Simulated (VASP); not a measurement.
# PtICl (P-1) in VASP: single point with PBE

Aim: the single point of PtICl with PBE.

All numbers are computed with VASP 6.6.1; they aren't measurements. Logs are shortened: lines on timing, memory, paths and dates and some standing lists are left out, and cuts for length are marked.

## Step 1: The cell of the first run

The typed cell holds 3 atoms: a = 4.988 Å, b = 5.666 Å, c = 5.311 Å, α = 60.70°, β = 75.92°, γ = 89.84°.

The cell was generated, and may not be a known phase.

## Step 2: Single point, PBE

Input file INCAR:

```
PREC = Accurate
ENCUT = 500
EDIFF = 1E-6
ISMEAR = 0
SIGMA = 0.15
LREAL = F
LASPH = T
NELM = 120
ALGO = Normal
ISIF = 2
LWAVE = F
LCHARG = F
GGA = PE
NBANDS = 19
GGA_COMPAT = F
```

Input file KPOINTS:

```
regular mesh
0
Gamma
  3 3 3
```

Input file POSCAR:

```
PtICl
1.0
    4.9880378246      0.0009820207     -0.0024336471
    0.0149998364      5.6658841902     -0.0085570687
    1.2940492135      2.6020762577      4.4452634021
Pt I Cl
1 1 1
Direct
    0.0000000000      0.5000000000      0.5000000000
    0.5000000000      0.5000000000      0.5000000000
    0.5000000000      0.0000000000      0.5000000000
```

Potentials or basis: VASP PAW PBE potentials, release 64 (Pt, I, Cl).

Started as:

```
> cat potpaw_PBE.64/Pt/POTCAR potpaw_PBE.64/I/POTCAR potpaw_PBE.64/Cl/POTCAR > POTCAR
> mpirun -np 1 vasp_std > vasp.out
```

OUTCAR:

```text
PREC = Accurate
   ENCUT = 500
   EDIFF = 1E-6
   ISMEAR = 0
   LREAL = F
   LASPH = T
   NELM = 120
   ISIF = 2
   GGA = PE

 ion  position               nearest neighbor table
   1  0.000  0.500  0.500-   2 2.49   2 2.49
   2  0.500  0.500  0.500-   1 2.49   1 2.49   3 2.83   3 2.83
   3  0.500  0.000  0.500-   2 2.83   2 2.83

  LATTYP: Found a triclinic cell.
 ALAT       =     5.3109067900
 B/A-ratio  =     1.0668442756
 C/A-ratio  =     0.9392065634
 COS(alpha) =     0.0028449939
 COS(beta)  =     0.2433468597
 COS(gamma) =     0.4893281994

  Lattice vectors:

 A1 = (  -1.2940492135,  -2.6020762577,  -4.4452634021)
 A2 = (  -0.0149998364,  -5.6658841902,   0.0085570687)
 A3 = (  -4.9880378246,  -0.0009820207,   0.0024336471)

Analysis of symmetry for initial positions (statically):
=====================================================================
 Subroutine PRICEL returns:
 Original cell was already a primitive cell.

 Routine SETGRP: Setting up the symmetry group for a
 triclinic supercell.

 Subroutine GETGRP returns: Found  2 space group operations
 (whereof  2 operations were pure point group operations)
 out of a pool of  2 trial point group operations.

The static configuration has the point symmetry S_2 .

Analysis of symmetry for dynamics (positions and initial velocities):
=====================================================================
 Subroutine PRICEL returns:
 Original cell was already a primitive cell.

 Routine SETGRP: Setting up the symmetry group for a
 triclinic supercell.

 Subroutine GETGRP returns: Found  2 space group operations
 (whereof  2 operations were pure point group operations)
 out of a pool of  2 trial point group operations.

The dynamic configuration has the point symmetry S_2 .

 Subroutine INISYM returns: Found  2 space group operations
 (whereof  2 operations are pure point group operations),
 and found     1 'primitive' translations

----------------------------------------------------------------------------------------

                                     Primitive cell

  volume of cell :     125.7592

  direct lattice vectors                    reciprocal lattice vectors
     4.988037825  0.000982021 -0.002433647     0.200451463 -0.000618257 -0.057991008
     0.014999836  5.665884190 -0.008557069    -0.000085066  0.176339328 -0.103197102
     1.294049213  2.602076258  4.445263402     0.000109577  0.000339112  0.224728147

  length of vectors
     4.988038515  5.665910507  5.310906790     0.208672298  0.204316440  0.224728429

  position of ions in fractional coordinates (direct lattice)
     1.000000000  0.500000000  0.500000000
     0.500000000  0.500000000  0.500000000
     0.500000000  0.000000000  0.500000000

  ion indices of the primitive-cell ions
   primitive index   ion index
                 1           1
                 2           2
                 3           3

----------------------------------------------------------------------------------------

 KPOINTS: regular mesh

Automatic generation of k-mesh.
 Grid dimensions read from file:
 generate k-points for:    3    3    3

 Generating k-lattice:

  Cartesian coordinates                     Fractional coordinates (reciprocal lattice)
     0.066817154 -0.000206086 -0.019330336     0.333333333 -0.000000000 -0.000000000
    -0.000028355  0.058779776 -0.034399034     0.000000000  0.333333333  0.000000000
     0.000036526  0.000113037  0.074909382     0.000000000  0.000000000  0.333333333

  Length of vectors
     0.069557433  0.068105480  0.074909476

  Shift w.r.t. Gamma in fractional coordinates (k-lattice)
     0.000000000  0.000000000  0.000000000

 Subroutine IBZKPT returns following result:
 ===========================================

 Found     14 irreducible k-points:

 Following reciprocal coordinates:
            Coordinates               Weight
  0.000000  0.000000  0.000000      1.000000
  0.333333 -0.000000  0.000000      2.000000
  0.000000  0.333333  0.000000      2.000000
  0.333333  0.333333 -0.000000      2.000000
 -0.333333  0.333333  0.000000      2.000000
 -0.000000  0.000000  0.333333      2.000000
  0.333333 -0.000000  0.333333      2.000000
 -0.333333 -0.000000  0.333333      2.000000
  0.000000  0.333333  0.333333      2.000000
  0.333333  0.333333  0.333333      2.000000
 -0.333333  0.333333  0.333333      2.000000
 -0.000000 -0.333333  0.333333      2.000000
  0.333333 -0.333333  0.333333      2.000000
 -0.333333 -0.333333  0.333333      2.000000
   k-points           NKPTS =     14   k-points in BZ     NKDIM =     14   number of bands    NBANDS=     19
   number of dos      NEDOS =    301   number of ions     NIONS =      3
   total plane-waves  NPLWV =  60480
   dimension x,y,z NGX =    36 NGY =   42 NGZ =   40
   dimension x,y,z NGXF=    72 NGYF=   84 NGZF=   80
   ions per type =               1   1   1
   NGX,Y,Z   is equivalent  to a cutoff of  12.00, 12.32, 12.52 a.u.
   NGXF,Y,Z  is equivalent  to a cutoff of  24.00, 24.65, 25.04 a.u.
 SYSTEM =  unknown system
   PREC   = accura    normal or accurate (medium, high low for compatibility)
   ISTART =      0    job   : 0-new  1-cont  2-samecut
   ICHARG =      2    charge: 1-file 2-atom 10-const
   ISPIN  =      1    spin polarized calculation?
   LNONCOLLINEAR =      F non collinear calculations
   LSORBIT =      F    spin-orbit coupling
   LASPH  =      T    aspherical Exc in radial PAW
   ENCUT  =  500.0 eV  36.75 Ry    6.06 a.u.   9.09 10.33  9.68*2*pi/ulx,y,z
   NELM   =    120;   NELMIN=  2; NELMDL= -5     # of ELM steps
   EDIFF  = 0.1E-05   stopping-criterion for ELM
   LREAL  =      F    real-space projection
   EDIFFG = 0.1E-04   stopping-criterion for IOM
   NSW    =      0    number of steps for IOM
   IBRION =     -1    ionic relax: 0-MD 1-quasi-New 2-CG
   NFREE  =      0    steps in history (QN), initial steepest desc. (CG)
   ISIF   =      2    stress and relaxation
   ISYM   =      2    0-nonsym 1-usesym 2-fastsym
   POTIM  = 0.5000    time-step for ionic-motion
   TEBEG  =    0.0;   TEEND  =   0.0 temperature during run
   PSTRESS=    0.0 pullay stress
   NELECT =      24.0000    total number of electrons
   NUPDOWN=      -1.0000    fix difference up-down
   EMIN   =  10.00;   EMAX   =-10.00  energy-range for DOS
   EFERMI =   0.00;   METHOD = LEGACY
   ISMEAR =     0;   SIGMA  =   0.15  broadening in eV -4-tet -1-fermi 0-gaus
   EFERMI_NEDOS =   21; number of points for ismear=-14 and -15
   IALGO  =     38    algorithm
   IMIX   =      4    mixing-type and parameters
     AMIX     =   0.40;   BMIX     =  1.00
     AMIX_MAG =   1.60;   BMIX_MAG =  1.00
  volume/ion in A,a.u.               =      41.92       282.89
  Fermi-wavevector in a.u.,A,eV,Ry     =   0.942538  1.781138 12.087104  0.888377
  Thomas-Fermi vector in A             =   2.070157
   LORBIT       =      0    0 simple, 1 ext, 2 COOP (PROOUT), +10 PAW based schemes
   GGA     = PE    functional components
   LHFCALC =     F    Hartree Fock is set to
   AEXX    =    0.0000 exact exchange contribution
   IVDW    =     0    specifies the selected vdW correction
   LEPSILON=     F    determine dielectric tensor
   LRPA    =     F    only Hartree local field effects (RPA)
 non-spin polarized calculation
 Gauss-broadening in eV      SIGMA  =   0.15
  energy-cutoff  :      500.00
  volume of cell :      125.76
 maximum number of plane-waves:      3205
   NGX = 19   NGY = 21   NGZ = 19

 number of electron      24.0000000 magnetization

 Free energy of the ion-electron system (eV)
  ---------------------------------------------------
  ext. energy  EPLUGINS =         0.00000000
  ---------------------------------------------------
  free energy    TOTEN  =        -7.24679260 eV

  energy without entropy =       -7.19497924  energy(sigma->0) =       -7.22088592

 E-fermi :   0.2661     XC(G=0):  -7.0914

 val. band max:        0.2649109703   @ k =   0.3333  -0.0000   0.0000
 cond. band min:       0.2957155652   @ k =   0.3333  -0.0000   0.3333
 fundamental gap:      0.0308045950
 Fermi energy:         0.2661494290

 k-point     1 :       0.0000    0.0000    0.0000
  band No.  band energies     occupation
      1     -14.4082      2.00000
      2     -12.5961      2.00000
      3      -4.9653      2.00000
      4      -3.5111      2.00000
      5      -2.4159      2.00000
      6      -1.5084      2.00000
[... 11 lines left out ...]
     18       7.9875      0.00000
     19       9.3713      0.00000

 k-point     2 :       0.3333   -0.0000    0.0000
  band No.  band energies     occupation
      1     -14.2594      2.00000
      2     -12.3728      2.00000
      3      -5.9765      2.00000
      4      -5.1678      2.00000
      5      -3.1811      2.00000
      6      -1.7462      2.00000
[... 11 lines left out ...]
     18       7.2965      0.00000
     19       9.4009      0.00000

 k-point     3 :       0.0000    0.3333    0.0000
  band No.  band energies     occupation
      1     -14.0537      2.00000
      2     -13.1782      2.00000
      3      -3.5979      2.00000
      4      -3.3823      2.00000
      5      -2.3410      2.00000
      6      -1.8994      2.00000
[... 11 lines left out ...]
     18       8.8887      0.00000
     19       9.9435      0.00000

 k-point     4 :       0.3333    0.3333   -0.0000
  band No.  band energies     occupation
      1     -13.9160      2.00000
      2     -12.9596      2.00000
      3      -5.9537      2.00000
      4      -3.8681      2.00000
      5      -3.1564      2.00000
      6      -1.7281      2.00000
[... 11 lines left out ...]
     18       8.3726      0.00000
     19       9.4429      0.00000

 k-point     5 :      -0.3333    0.3333    0.0000
  band No.  band energies     occupation
      1     -13.9179      2.00000
      2     -12.9580      2.00000
      3      -5.9489      2.00000
      4      -3.8666      2.00000
      5      -3.1506      2.00000
      6      -1.7246      2.00000
[... 11 lines left out ...]
     18       8.0707      0.00000
     19       9.4144      0.00000

 k-point     6 :      -0.0000    0.0000    0.3333
  band No.  band energies     occupation
      1     -14.3823      2.00000
      2     -12.6137      2.00000
      3      -5.0070      2.00000
      4      -3.5131      2.00000
      5      -2.8710      2.00000
      6      -1.5079      2.00000
[... 11 lines left out ...]
     18       8.7073      0.00000
     19       9.3561      0.00000

 k-point     7 :       0.3333   -0.0000    0.3333
  band No.  band energies     occupation
      1     -14.2382      2.00000
      2     -12.3875      2.00000
      3      -5.9598      2.00000
      4      -5.1993      2.00000
      5      -3.3990      2.00000
      6      -1.6942      2.00000
[... 11 lines left out ...]
     18       8.1367      0.00000
     19       9.5500      0.00000

 k-point     8 :      -0.3333   -0.0000    0.3333
  band No.  band energies     occupation
      1     -14.2355      2.00000
      2     -12.3888      2.00000
      3      -5.9720      2.00000
      4      -5.2020      2.00000
      5      -3.4073      2.00000
      6      -1.7024      2.00000
[... 11 lines left out ...]
     18       8.0960      0.00000
     19       9.3886      0.00000

 k-point     9 :       0.0000    0.3333    0.3333
  band No.  band energies     occupation
      1     -14.0513      2.00000
      2     -13.1749      2.00000
      3      -3.6044      2.00000
      4      -3.3827      2.00000
      5      -2.4026      2.00000
      6      -1.8998      2.00000
[... 11 lines left out ...]
     18       9.0484      0.00000
     19      10.0435      0.00000

 k-point    10 :       0.3333    0.3333    0.3333
  band No.  band energies     occupation
      1     -13.9166      2.00000
      2     -12.9544      2.00000
      3      -5.9461      2.00000
      4      -3.8705      2.00000
      5      -3.1823      2.00000
      6      -1.7216      2.00000
[... 11 lines left out ...]
     18       8.1368      0.00000
     19       9.1584      0.00000

 k-point    11 :      -0.3333    0.3333    0.3333
  band No.  band energies     occupation
      1     -13.9138      2.00000
      2     -12.9564      2.00000
      3      -5.9527      2.00000
      4      -3.8759      2.00000
      5      -3.1883      2.00000
      6      -1.7268      2.00000
[... 11 lines left out ...]
     18       8.4346      0.00000
     19       9.2785      0.00000

 k-point    12 :      -0.0000   -0.3333    0.3333
  band No.  band energies     occupation
      1     -14.0277      2.00000
      2     -13.1974      2.00000
      3      -3.6378      2.00000
      4      -3.3857      2.00000
      5      -2.6926      2.00000
      6      -1.8983      2.00000
[... 11 lines left out ...]
     18       9.6775      0.00000
     19       9.9075      0.00000

 k-point    13 :       0.3333   -0.3333    0.3333
  band No.  band energies     occupation
      1     -13.8955      2.00000
      2     -12.9748      2.00000
      3      -5.9435      2.00000
      4      -3.8965      2.00000
      5      -3.3043      2.00000
      6      -1.7095      2.00000
[... 11 lines left out ...]
     18       9.0139      0.00000
     19       9.7025      0.00000

 k-point    14 :      -0.3333   -0.3333    0.3333
  band No.  band energies     occupation
      1     -13.8956      2.00000
      2     -12.9738      2.00000
      3      -5.9474      2.00000
      4      -3.8942      2.00000
      5      -3.3046      2.00000
      6      -1.7101      2.00000
[... 11 lines left out ...]
     18       9.0152      0.00000
     19       9.9361      0.00000

------------------------ aborting loop because EDIFF is reached ----------------------------------------

  FORCE on cell =-STRESS in cart. coord.  units (eV):
  Direction    XX          YY          ZZ          XY          YZ          ZX
  --------------------------------------------------------------------------------------
  -------------------------------------------------------------------------------------
  Total       -0.4510485     -0.0511337     -0.1383248     -0.0042556     -0.0015012      0.0034635
  in kB       -5.7463763     -0.6514460     -1.7622638     -0.0542169     -0.0191253      0.0441250
  external PRESSURE =      -2.7200287 kB  Pullay stress =       0.0000000 kB

 VOLUME and BASIS-vectors are now :
 -----------------------------------------------------------------------------
  energy-cutoff  :      500.00
  volume of cell :      125.76
      direct lattice vectors                 reciprocal lattice vectors
     4.988037825  0.000982021 -0.002433647     0.200451463 -0.000618257 -0.057991008
     0.014999836  5.665884190 -0.008557069    -0.000085066  0.176339328 -0.103197102
     1.294049213  2.602076258  4.445263402     0.000109577  0.000339112  0.224728147

 POSITION                                       TOTAL-FORCE (eV/Angst)
 -----------------------------------------------------------------------------------
      0.65452      4.13398      2.21835         0.000000     -0.000000      0.000000
      3.14854      4.13447      2.21714         0.000000      0.000000     -0.000000
      3.14104      1.30153      2.22141         0.000000      0.000000      0.000000
 -----------------------------------------------------------------------------------
    total drift:                                0.000000      0.000000      0.000000

  FREE ENERGIE OF THE ION-ELECTRON SYSTEM (eV)
  ---------------------------------------------------
  free  energy   TOTEN  =        -7.2467926005 eV

  energy  without entropy=       -7.1949792354  energy(sigma->0) =       -7.22088592
```

It took 28 s on 1 thread of Intel Xeon 8481C, shared host; peak memory 0.25 GiB.

What came out:

| Quantity | Value |
| --- | --- |
| Free energy | -7.2468 eV |
| Pressure | -0.3 GPa |
| Band gap on the k mesh | zero (bands 12 and 13 overlap by 0.20 eV) |

Stress tensor (GPa, compression positive):
```
-0.57 -0.01  0.00
-0.01 -0.07  0.00
 0.00  0.00 -0.18
```

Caveat: the k points lie up to 0.45 Å⁻¹ apart; spin-orbit coupling is left out, which moves the levels of the heavy elements.

The gap in the log of VASP goes by the Fermi energy; the results here count the filled bands.